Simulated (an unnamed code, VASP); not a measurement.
# Ni in VASP and in the unnamed code

INCAR

```
PREC = Accurate ; ENCUT = 520
EDIFF = 1E-6 ; ISMEAR = -1
SIGMA = 0.05 ; LREAL = F
LASPH = T ; NELM = 150
ALGO = Normal ; ISIF = 2
LWAVE = F ; LCHARG = F
ISPIN = 2 ; MAGMOM = 0.607
LORBIT = 11 ; LMAXMIX = 4
NBANDS = 15
```

The input KPOINTS:

```
Automatic mesh
0
Gamma
  26 26 26
```

File POSCAR:

```
Ni
1.0
    0.0000000000      1.7569639572      1.7569639572
    1.7569639572      0.0000000000      1.7569639572
    1.7569639572      1.7569639572      0.0000000000
Ni
1
Direct
    0.0000000000      0.0000000000      0.0000000000
```

Input for the unnamed code:

```yaml
crystal:
  lattice:
    - [0.0, 1.7569639572, 1.7569639572]
    - [1.7569639572, 0.0, 1.7569639572]
    - [1.7569639572, 1.7569639572, 0.0]
  atoms:
    - { symbol: Ni, position: [0.0, 0.0, 0.0], spin: 0.607 }
hamiltonian:
  xc: lda
  pseudopotentials:
    kind: paw
    paw:
      Ni: "pseudopotentials/Ni.paw"
basis:
  ecutwfc: 420
  fft_grid_basis: typed
kpoints:
  mp_grid: { grid: [26, 26, 26], shift: [0, 0, 0] }
magnetization:
  spin_polarized: true
scf:
  occupations: { method: fermi_dirac, width: 0.05 }
output:
  stress: true
```

Alike in both runs: task single point; functional LDA; k mesh 26 × 26 × 26; occupations fermi-dirac, width 0.05 eV; collinear spin.

|  | VASP | unnamed code |
| --- | --- | --- |
| version | VASP 6.6.1 | unnamed code |
| potentials or method | VASP PAW LDA potentials, release 64 (Ni), cutoff 520 eV | plane waves (420 eV) with PAW, scalar-relativistic |
| valence electrons in the cell | 10 | 18 |

The unnamed code gave:

| Property | Result |
| --- | --- |
| pressure (GPa) | -16.5 |
| net moment per atom (μB) | 0.61 |
| size of the moment on the site where the two differ most (μB) | 0.64 |

Problem. What did VASP give for the same quantities?

Solution. Pressure (GPa): -16.4; net moment per atom (μB): 0.58; size of the moment on the site where the two differ most (μB): 0.59.

LDA's correlation is that of Perdew and Zunger in VASP and of Perdew and Wang (1992) in the unnamed code. Site moments also hang on the region over which each program counts them. VASP's potentials hold 10 valence electrons a cell and the unnamed code's 18, so a difference there can come from the potentials and not from the codes.
